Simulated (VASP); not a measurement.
**TiHSe2: single point with PBE+D3(BJ)**

TiHSe2, a slab with vacuum:

```xyz
4
Lattice="3.4841 0.0000 0.0000 -1.7421 3.0173 0.0000 0.0000 0.0000 20.1285" Properties=species:S:1:pos:R:3 pbc="T T T"
Ti    0.0000    0.0000    5.5642
Se    0.0000    2.0115    7.1285
Se    1.7421    1.0058    4.0000
H     3.4841    0.0000   10.3985
```

```yaml
Program: VASP 6.6.1
Task: single point
Functional: PBE
Dispersion: D3(BJ)
Potentials_or_basis: VASP PAW PBE potentials, release 64 (Ti_sv, Se, H)
Cutoff: 400 eV
k_mesh: 9 × 9 × 1
Occupations: gaussian, width 0.1 eV
Spin: collinear spin
Starting_moments: "[0.0, 0.0, 0.0, 1.0] μB"
Dipole_correction: yes
Further_INCAR_settings: ALGO = Normal; EDIFF = 1e-06; NBANDS = 24; NELMDL = -8
```

The largest force is 0.036 eV/Å and the band gap on the k mesh is zero (filled and empty bands overlap). The net moment is 1.00 μB per cell, the site moments are Ti +0.01; Se +0.00; H +0.38 μB and the valence electrons inside the program's atomic spheres are Ti 10.18; Se 3.87; H 0.38. The dispersion energy per atom is -0.242 eV.

Forces on the atoms (eV/Å):
```
Ti   0.000  0.000  0.008
Se   0.000  0.000  0.028
Se   0.000  0.000  0.001
H    0.000  0.000 -0.036
```

Levels at points of the mesh, in eV from the Fermi level:
Spin up:
```
           k point  band 9  band 10  band 11  band 12  band 13  band 14  band 15  band 16  band 17  band 18
(0.00, 0.00, 0.00)   -2.03    -2.03    -1.36     0.58     0.58     0.68     0.68     0.87     3.65     3.65
```
Spin down:
```csv
k point,band 9,band 10,band 11,band 12,band 13,band 14,band 15,band 16
"(0.00, 0.00, 0.00)",-2.02,-1.50,0.58,0.58,0.68,0.68,0.82,3.06
```

It took 4.9 min on 1 thread of Intel Xeon 8259CL, with other jobs on the host, peak memory 0.37 GiB.
